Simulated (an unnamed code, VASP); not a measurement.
**PbO2 in VASP and in the unnamed code**

The input INCAR:

```
SYSTEM = PbO2
  PREC = Accurate
  ENCUT = 520
  EDIFF = 1E-7
  ISMEAR = 0
  SIGMA = 0.1
  LREAL = .False.
  LASPH = .True.
  NELM = 80
  ALGO = Normal
  ISIF = 2
  LWAVE = .False.
  LCHARG = .False.
  GGA = PS
  NBANDS = 20
```

KPOINTS

```
regular mesh
0
Gamma
  12 12 12
  0 0 0
```

POSCAR

```
PbO2
1.0
    0.0000000000      2.7019920000      2.7019920000
    2.7019920000      0.0000000000      2.7019920000
    2.7019920000      2.7019920000      0.0000000000
Pb O
1 2
Direct
    0.0000000000      0.0000000000      0.0000000000
    0.2500000000      0.2500000000      0.2500000000
    0.7717450681      0.7830922519      0.7202941385
```

Input for the unnamed code:

```yaml
crystal:
  lattice:
    - [0.0, 2.701992, 2.701992]
    - [2.701992, 0.0, 2.701992]
    - [2.701992, 2.701992, 0.0]
  atoms:
    - { symbol: Pb, position: [0.0, 0.0, 0.0] }
    - { symbol: O, position: [0.25, 0.25, 0.25] }
    - { symbol: O, position: [0.7717450681, 0.7830922519, 0.7202941385] }
basis:
  ecutwfc: 420
kpoints:
  mp_grid: { grid: [12, 12, 12] }
hamiltonian:
  xc: pbesol
scf:
  occupations: { method: gaussian, width: 0.1 }
output:
  forces: true
  stress: true
  eigenvalues: true
```

Change from the starting cell: one atom moved.

Alike in both runs: task single point; functional PBEsol; k mesh 12 × 12 × 12; occupations gaussian, width 0.1 eV; no spin polarisation.

|  | VASP | unnamed code |
| --- | --- | --- |
| version | VASP 6.6.1 | unnamed code |
| potentials or method | VASP PAW PBE potentials, release 64 (Pb_d, O) | scalar-relativistic, plane waves, PAW |
| plane-wave cutoff (eV) | 520 | 420 |
| valence electrons in the cell | 26 | 26 |

VASP gave:

| Property | Result |
| --- | --- |
| gap on the k mesh at the Fermi level (eV) | none |
| pressure (GPa) | -4.7 |
| traceless stress, the component that is largest in VASP (GPa) | 0.96 |
| rms of the force components (eV/Å) | 0.393 |

Q: What did the unnamed code give for the same quantities?

A: gap on the k mesh at the Fermi level (eV): none; pressure (GPa): -4.9; traceless stress, the component that is largest in VASP (GPa): 0.97; rms of the force components (eV/Å): 0.388.

VASP's potentials were made for PBE, not for PBEsol. Atom by atom the forces differ by 0.006 eV/Å (rms over components). A gap of «none» marks a metal or a gap that the smearing closes.

Neither program's run includes spin-orbit coupling.

Run times:

- unnamed code: 54 s of wall time on 1 thread (processor not recorded), started by `dft run input.yaml --threads 1 --pin off --max-ram 1331MiB --backend cpu --events-out ev --progress --plain --runs-dir out`.

Each run was timed once on a host shared with other jobs, which can slow it. A time includes anything else that the run computed. The unnamed code was a development build. These times show the scale of the cost.
